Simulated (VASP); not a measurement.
Here is a VASP 6.6.1 calculation.

File POSCAR:

```
Si3N4
1.0
   -3.1886644518      3.1886644518      3.1886644518
    3.1886644518     -3.1886644518      3.1886644518
    3.1886644518      3.1886644518     -3.1886644518
Si N
6 8
Direct
    0.2500000000      0.1250000000      0.8750000000
    0.8750000000      0.2500000000      0.1250000000
    0.7500000000      0.3750000000      0.6250000000
    0.6250000000      0.7500000000      0.3750000000
    0.1250000000      0.8750000000      0.2500000000
    0.3750000000      0.6250000000      0.7500000000
    0.5601030504      0.5601030504      0.5601030504
    0.4398969496      0.5000000000      0.0000000000
    0.5000000000      0.0000000000      0.9398969496
    0.0000000000      0.4398969496      0.5000000000
    0.9398969496      0.5000000000      0.0000000000
    0.0601030504      0.0601030504      0.0601030504
    0.0000000000      0.9398969496      0.5000000000
    0.5000000000      0.0000000000      0.4398969496
```

File INCAR.step1:

```
SYSTEM = Si3N4
  PREC = Accurate
  ENCUT = 520
  ISMEAR = 0
  SIGMA = 0.02
  LREAL = .False.
  LASPH = .True.
  NELM = 100
  NBANDS = 45
  GGA = PE
  ALGO = Normal
  EDIFF = 1E-4
  LWAVE = .True.
  LCHARG = .False.
```

INCAR.step2

```
SYSTEM = Si3N4
  PREC = Accurate
  ENCUT = 520
  EDIFF = 1E-6
  ISMEAR = 0
  SIGMA = 0.02
  LREAL = .False.
  LASPH = .True.
  NELM = 100
  ALGO = Normal
  ISIF = 2
  LWAVE = .False.
  LCHARG = .False.
  METAGGA = R2SCAN
  LMIXTAU = .True.
  NBANDS = 45
  ISTART = 1
```

The input KPOINTS:

```
Automatic mesh
0
Gamma
  6 6 6
  0 0 0
```

Potentials or basis: VASP PAW PBE potentials, release 64 (Si, N).

The run is started by

```bash
$ cat potpaw_PBE.64/Si/POTCAR potpaw_PBE.64/N/POTCAR > POTCAR
$ cp INCAR.step1 INCAR
$ mpirun -np 1 vasp_std > vasp.out
$ cp INCAR.step2 INCAR
$ mpirun -np 1 vasp_std > vasp.out
```

Estimate the pressure.

8.7 GPa.

Estimate the band gap on the k mesh.

4.85 eV (least direct gap 5.03 eV).

Forces in eV/Å, atoms in the order of the input:
```
Si   0.000  0.000  0.000
Si   0.000  0.000  0.000
Si   0.000  0.000  0.000
Si   0.000  0.000  0.000
Si   0.000  0.000  0.000
Si   0.000  0.000  0.000
N    0.001  0.001  0.001
N    0.001 -0.001 -0.001
N   -0.001 -0.001  0.001
N   -0.001  0.001 -0.001
N    0.001 -0.001 -0.001
N    0.001  0.001  0.001
N   -0.001  0.001 -0.001
N   -0.001 -0.001  0.001
```

Caveat: the cell stands under pressure; the PAW data sets were made with another functional, which shifts forces and pressure a little. A k mesh can miss the band edges.

Run time: the r2SCAN single point behind this (14 atoms in its input) took 3.2 min on one MPI rank of Intel Xeon 6975P-C (Granite Rapids). The host was shared, so the time is rough.
